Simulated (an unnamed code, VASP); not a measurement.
## CdSe: VASP beside the unnamed code

```
Cd Se
1.0
     4.38152    0.00000    0.00000
     0.00000    6.19640    0.00000
     0.00000    0.00000   31.52607
Cd Se
9 9
Direct
  0.00000 0.05992 0.23866
  0.50000 0.48709 0.28775
  0.00000 0.99190 0.36257
  0.50000 0.48885 0.42990
  0.00000 0.99181 0.50000
  0.50000 0.48885 0.57010
  0.00000 0.99190 0.63743
  0.50000 0.48709 0.71225
  0.00000 0.05992 0.76134
  0.50000 0.25936 0.21635
  0.00000 0.73833 0.29296
  0.50000 0.24363 0.35985
  0.00000 0.73925 0.43102
  0.50000 0.24152 0.50000
  0.00000 0.73925 0.56898
  0.50000 0.24363 0.64015
  0.00000 0.73833 0.70704
  0.50000 0.25936 0.78366
```

Alike in both runs: functional PBE; k mesh 6 × 4 × 1; occupations gaussian, width 0.03 eV; no spin polarisation.

The unnamed code relaxed the structure, and its values are those at the end. VASP's run is a single point on that final structure, the one shown.

|  | VASP | unnamed code |
| --- | --- | --- |
| version | VASP 6.6.1 | unnamed code |
| potentials or method | VASP PAW PBE potentials, release 64 (Cd, Se) | scalar-relativistic, plane waves, PAW |
| plane-wave cutoff (eV) | 400 | 420 |
| valence electrons in the cell | 162 | 324 |

The unnamed code gave:

```
gap on the k mesh at the Fermi level (eV) : 0.92
least direct gap on the mesh (eV)         : 0.92
rms of the force components (eV/Å)        : 0.003
```

Problem. What did VASP give for the same quantities?

Solution. gap on the k mesh at the Fermi level (eV): 0.92; least direct gap on the mesh (eV): 0.92; rms of the force components (eV/Å): 0.009.

With one functional, cell and mesh, what is left measures potentials, basis and numerics. VASP's potentials hold 162 valence electrons a cell and the unnamed code's 324, so a difference there can come from the potentials and not from the codes. The unnamed code's warnings: xc potential rough in thin density.

Cost of the runs:

- unnamed code: 5.3 min of wall time on 4 threads of an Intel Xeon at 2.5 GHz (Skylake/Cascade Lake), started by `dft run input.yaml --threads 4 --pin off --max-ram 12288MiB --backend cpu --events-out ev --progress --plain --runs-dir out`.

Each time is that of a single run on a host shared with other jobs, which can slow it. The unnamed code's time covers its whole relaxation, of 3 steps. The unnamed code was a development build.
